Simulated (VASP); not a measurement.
Wanted: the native input for a VASP 6.6.1 run.

```
Task                   : single point
Functional             : PBE
Dispersion             : D3(BJ)
Potentials or basis    : VASP PAW PBE potentials, release 64 (Si, Cl)
Cutoff                 : 400 eV
k mesh                 : 9 × 9 × 1
Occupations            : gaussian, width 0.03 eV
Spin                   : no spin polarisation
Dipole correction      : yes
Further INCAR settings : ALGO = Normal; EDIFF = 1e-06; NBANDS = 39; NELMDL = -8
```

The structure of Si5Cl lies in POSCAR:

```
Si5Cl
1.0
    3.8335630580     -0.0000000288      0.0000000000
   -1.9167815041      3.3199630096      0.0000000000
    0.0000000000      0.0000000000     31.4628490900
Si Cl
10 2
Direct
    0.0000000000      0.0000000000      0.2888743359
    0.6666666667      0.3333333333      0.3133841384
    0.6666666667      0.3333333333      0.3880794520
    0.3333333333      0.6666666667      0.4129835976
    0.3333333333      0.6666666667      0.4875753756
    0.0000000000      0.0000000000      0.5124256029
    0.0000000000      0.0000000000      0.5870167552
    0.6666666667      0.3333333333      0.6119211668
    0.6666666667      0.3333333333      0.6866160057
    0.3333333333      0.6666666667      0.7111259867
    0.3333333333      0.6666666667      0.7769598501
    0.0000000000      0.0000000000      0.2230409004
```

These files were run (other wordings do the same):

INCAR

```
SYSTEM = Si5Cl
PREC = Accurate ; ENCUT = 400
EDIFF = 1E-6 ; ISMEAR = 0
SIGMA = 0.03 ; LREAL = .FALSE.
LASPH = .TRUE. ; NELM = 120
ALGO = Normal ; ISIF = 2
LWAVE = .FALSE. ; LCHARG = .TRUE.
LDIPOL = .TRUE. ; IDIPOL = 3
DIPOL = 0.5 0.5 0.500 ; GGA = PE
IVDW = 12 ; LELF = .TRUE.
LVHAR = .TRUE. ; LVACPOTAV = .TRUE.
NBANDS = 39 ; GGA_COMPAT = .FALSE.
NELMDL = -8
```

KPOINTS

```
Automatic mesh
0
G
  9 9 1
  0 0 0
```

Potentials or basis: VASP PAW PBE potentials, release 64 (Si, Cl).

Run with:

```console
$ cat potpaw_PBE.64/Si/POTCAR potpaw_PBE.64/Cl/POTCAR > POTCAR
$ mpirun -np 1 vasp_std > vasp.out
```

It gave:

```
Largest force              : 0.048 eV/Å
Band gap on the k mesh     : 0.78 eV (least direct gap 1.58 eV)
Dispersion energy per atom : -0.269 eV
```

Run time: 6.1 min on 1 thread of Intel Xeon 8481C (shared host), peak memory 0.44 GiB.
